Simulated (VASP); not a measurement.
# Al2Pd2PtSe3 (a cell with a defect) in VASP: single point with PBE+U

Aim: the single point of Al2Pd2PtSe3 (a cell with a defect) with PBE+U.

Program: VASP 6.6.1. These are calculated values, not measurements. Logs are shortened: lines on timing, memory, paths and dates and some standing lists are left out, and cuts for length are marked.

**1. The cell of the first run**

The cell holds a defect, 8 atoms: a = 5.662 Å, b = 5.743 Å, c = 6.680 Å, α = 62.53°, β = 66.37°, γ = 92.04°.

**2. Single point, PBE+U, collinear spin, zero start**

The input, INCAR:

```
SYSTEM = Al2Pd2PtSe3
  ALGO = Normal
  EDIFF = 1E-6
  ENCUT = 520
  GGA = PE
  ISIF = 2
  ISMEAR = 1
  ISPIN = 2
  LASPH = .True.
  LCHARG = .False.
  LDAU = .True.
  LDAUJ = 0 0 0 0
  LDAUL = -1 -1 2 -1
  LDAUPRINT = 1
  LDAUTYPE = 2
  LDAUU = 0 0 3.03 0
  LMAXMIX = 4
  LORBIT = 11
  LREAL = .False.
  LWAVE = .False.
  MAGMOM = 0 0 0 0 0 0 0 0
  NBANDS = 41
  NELECT = 53.0
  NELM = 150
  PREC = Accurate
  SIGMA = 0.1478
```

The input, KPOINTS:

```
Automatic mesh
0
Gamma
  4 4 4
  0 0.5 0.5
```

The input, POSCAR:

```
Al2Pd2PtSe3
1.0
   -0.1013880000      5.6606730000      0.0253050000
    5.7398180000     -0.1013880000     -0.1649530000
    2.9795870000      2.7550400000     -5.3056790000
Se Pt Pd Al
3 1 2 2
Direct
    0.3579950000      0.3733990000      0.7607710000
    0.6305380000      0.1309400000      0.2152190000
    0.1480870000      0.6389520000      0.2336300000
    0.8865740000      0.8905080000      0.7422910000
    0.9795880000      0.0000120000      0.9984770000
    0.7652460000      0.2345490000      0.4461650000
    0.4502270000      0.5165440000      0.9904000000
    0.2499020000      0.7441170000      0.4959510000
```

Potentials or basis: VASP PAW PBE potentials, release 64 (Se, Pt, Pd, Al).

Started as:

```
> cat potpaw_PBE.64/Se/POTCAR potpaw_PBE.64/Pt/POTCAR potpaw_PBE.64/Pd/POTCAR potpaw_PBE.64/Al/POTCAR > POTCAR
> mpirun -np 1 vasp_std > vasp.out
```

OUTCAR:

```text
SYSTEM = Al2Pd2PtSe3
   EDIFF = 1E-6
   ENCUT = 520
   GGA = PE
   ISIF = 2
   ISMEAR = 1
   ISPIN = 2
   LASPH = .True.
   LORBIT = 11
   LREAL = .False.
   NELECT = 53.0
   NELM = 150
   PREC = Accurate

 ion  position               nearest neighbor table
   1  0.358  0.373  0.761-   7 2.25   5 2.35   8 2.35   6 2.86
   2  0.631  0.131  0.215-   6 2.25   5 2.32   8 2.38   7 2.55
   3  0.148  0.639  0.234-   7 2.23   8 2.35   5 2.45   6 2.50
   4  0.887  0.891  0.742-   5 2.30   6 2.42   8 2.52   7 2.55
   5  0.980  0.000  0.998-   4 2.30   2 2.32   1 2.35   3 2.45
   6  0.765  0.235  0.446-   2 2.25   4 2.42   3 2.50   1 2.86
   7  0.450  0.517  0.990-   3 2.23   1 2.25   4 2.55   2 2.55
   8  0.250  0.744  0.496-   1 2.35   3 2.35   2 2.38   4 2.52

  LATTYP: Found a triclinic cell.
 ALAT       =     6.4965467673
 B/A-ratio  =     1.5829736547
 C/A-ratio  =     1.8845436826
 COS(alpha) =     0.0076654274
 COS(beta)  =     0.4717461798
 COS(gamma) =     0.8605047618

  Lattice vectors:

 A1 = (   2.7602310000,  -2.8564280000,   5.1407260000)
 A2 = (   8.5000490000,  -2.9578160000,   4.9757730000)
 A3 = (  -6.0605620000,   0.1505930000,  10.6366630000)

Analysis of symmetry for initial positions (statically):
=====================================================================
 Subroutine PRICEL returns:
 Original cell was already a primitive cell.

 Routine SETGRP: Setting up the symmetry group for a
 triclinic supercell.

 Subroutine GETGRP returns: Found  1 space group operations
 (whereof  1 operations were pure point group operations)
 out of a pool of  2 trial point group operations.

The static configuration has the point symmetry C_1 .

Analysis of symmetry for dynamics (positions and initial velocities):
=====================================================================
 Subroutine PRICEL returns:
 Original cell was already a primitive cell.

 Routine SETGRP: Setting up the symmetry group for a
 triclinic supercell.

 Subroutine GETGRP returns: Found  1 space group operations
 (whereof  1 operations were pure point group operations)
 out of a pool of  2 trial point group operations.
[... 233 lines left out ...]
  o =  0.9286  v =  0.0000  0.0000  0.0000  0.0000  0.0000 -0.0937  0.1994 -0.9374 -0.2674 -0.0358      0.0000  0.0000  0.0000  0.0000  0.0000  0.0000  0.0000  0.0000  0.0000  0.0000
  o =  0.9378  v = -0.1969  0.4048  0.1425 -0.0110 -0.8815  0.0000  0.0000  0.0000  0.0000  0.0000      0.0000  0.0000  0.0000  0.0000  0.0000  0.0000  0.0000  0.0000  0.0000  0.0000
  o =  0.9378  v =  0.0000  0.0000  0.0000  0.0000  0.0000 -0.1968  0.4047  0.1425 -0.0109 -0.8815      0.0000  0.0000  0.0000  0.0000  0.0000  0.0000  0.0000  0.0000  0.0000  0.0000

 number of electron      53.0000000 magnetization       0.0000042

 Free energy of the ion-electron system (eV)
  ---------------------------------------------------
  ext. energy  EPLUGINS =         0.00000000
  ---------------------------------------------------
  free energy    TOTEN  =       -36.87154015 eV

  energy without entropy =      -36.87133825  energy(sigma->0) =      -36.87147285

 E-fermi :   4.9135     XC(G=0):  -9.8303

 val. band max:        4.8978500602   @ k =   0.5000   0.3750   0.1250
 cond. band min:       4.9138289750   @ k =  -0.2500   0.3750   0.3750
 fundamental gap:      0.0159789147
 Fermi energy:         4.9134827811

 spin component 1

 k-point     1 :       0.0000    0.1250    0.1250
  band No.  band energies     occupation
      1      -9.1805      1.00000
      2      -8.3501      1.00000
      3      -8.1581      1.00000
      4      -1.4158      1.00000
      5      -0.7476      1.00000
      6      -0.4507      1.00000
[... 1961 lines left out ...]
     37      11.4713      0.00000
     38      12.0262      0.00000

 [... further k-points ...]

 [bands above 38 left out]

------------------------ aborting loop because EDIFF is reached ----------------------------------------

  FORCE on cell =-STRESS in cart. coord.  units (eV):
  Direction    XX          YY          ZZ          XY          YZ          ZX
  --------------------------------------------------------------------------------------
  -------------------------------------------------------------------------------------
  Total        0.9978925     -0.3386415     -0.6428496      3.3268685     -4.3177161     -4.6732936
  in kB        9.4095220     -3.1931844     -6.0616825     31.3703556    -40.7134484    -44.0663298
  external PRESSURE =       0.0515517 kB  Pullay stress =       0.0000000 kB

 VOLUME and BASIS-vectors are now :
 -----------------------------------------------------------------------------
  energy-cutoff  :      520.00
  volume of cell :      169.91
      direct lattice vectors                 reciprocal lattice vectors
    -0.101388000  5.660673000  0.025305000     0.005840541  0.176338059  0.094845694
     5.739818000 -0.101388000 -0.164953000     0.177169603  0.002722179  0.100909225
     2.979587000  2.755040000 -5.305679000    -0.005480328  0.000756398 -0.191162189

 POSITION                                       TOTAL-FORCE (eV/Angst)
 -----------------------------------------------------------------------------------
      4.37373      4.08459     -4.08894        -0.957408      0.337845      1.442231
      1.32891      4.14893     -1.14753         0.058755     -1.802999      0.631425
      4.34857      1.41715     -1.34122         0.203521     -1.348186     -0.762345
      7.23319      6.97336     -4.06281        -2.669499     -1.270896      1.275807
      2.87580      8.29597     -5.27281         0.622739      1.622173     -1.951435
      2.59807      5.53723     -2.38653         1.592032      0.301017     -0.341296
      5.87020      5.22481     -5.32856         0.042648      2.842766      0.673588
      5.72349      2.70553     -2.74778         1.107212     -0.681721     -0.967974
 -----------------------------------------------------------------------------------
    total drift:                                0.000962      0.000121      0.000064

  FREE ENERGIE OF THE ION-ELECTRON SYSTEM (eV)
  ---------------------------------------------------
  free  energy   TOTEN  =       -36.8715401509 eV

  energy  without entropy=      -36.8713382539  energy(sigma->0) =      -36.87147285

 total charge

# of ion       s       p       d       tot
------------------------------------------
    1        1.452   2.396   0.060   3.909
    2        1.446   2.354   0.092   3.892
    3        1.444   2.411   0.063   3.917
    4        0.805   0.324   8.146   9.275
    5        0.503   0.539   8.903   9.944
    6        0.445   0.408   8.872   9.725
    7        0.399   0.361   0.000   0.760
    8        0.399   0.347   0.000   0.745
--------------------------------------------------
tot          6.893   9.139  26.136  42.168

 magnetization (x)

# of ion       s       p       d       tot
------------------------------------------
    1       -0.000   0.000   0.000  -0.000
    2        0.000  -0.000   0.000  -0.000
    3        0.000   0.000  -0.000   0.000
    4        0.000  -0.000   0.000   0.000
    5        0.000  -0.000  -0.000  -0.000
    6        0.000   0.000   0.000   0.000
    7        0.000   0.000   0.000   0.000
    8        0.000  -0.000   0.000   0.000
--------------------------------------------------
tot          0.000   0.000   0.000   0.000
```

It took 17 min on 1 thread of AMD EPYC 9R45, shared host; peak memory 0.59 GiB.

Results:

```yaml
Free_energy: -36.8715 eV
Largest_force: 3.220 eV/Å
Net_moment: 0.00 μB per cell
Valence_electrons_inside_the_program's_atomic_spheres: Se 3.91, 3.89, 3.92; Pt 9.28; Pd 9.94, 9.72; Al 0.76, 0.74
```

Forces on the atoms (eV/Å):
```
Se  -0.957  0.338  1.442
Se   0.059 -1.803  0.631
Se   0.204 -1.348 -0.762
Pt  -2.669 -1.271  1.276
Pd   0.623  1.622 -1.951
Pd   1.592  0.301 -0.341
Al   0.043  2.843  0.674
Al   1.107 -0.682 -0.968
```

Levels at points of the mesh, in eV from the Fermi level:
Spin up:
```csv
k point,band 24,band 25,band 26,band 27,band 28,band 29
"(0.00, 0.12, 0.12)",-0.75,-0.69,-0.51,-0.24,-0.02,2.21
```
Spin down:
```tsv
k point	band 22	band 23	band 24	band 25	band 26	band 27	band 28	band 29	band 30	band 31
(0.00, 0.12, 0.12)	-1.53	-1.15	-0.75	-0.69	-0.51	-0.24	-0.02	2.21	2.85	3.15
```

Eigenvalues of the final occupation matrices:
```csv
site,spin,trace,eigenvalues
site 5 d,1,4.48,0.80 0.88 0.92 0.93 0.94
site 5 d,2,4.48,0.80 0.88 0.92 0.93 0.94
site 6 d,1,4.46,0.80 0.88 0.92 0.93 0.94
site 6 d,2,4.46,0.80 0.88 0.92 0.93 0.94
```

Caveat: the cell carries a net charge on a neutralising background, which shifts energy and pressure; the cell is charged against a uniform background, so pressure and absolute levels hang on convention; spin-orbit coupling is left out, which moves the levels of the heavy elements.
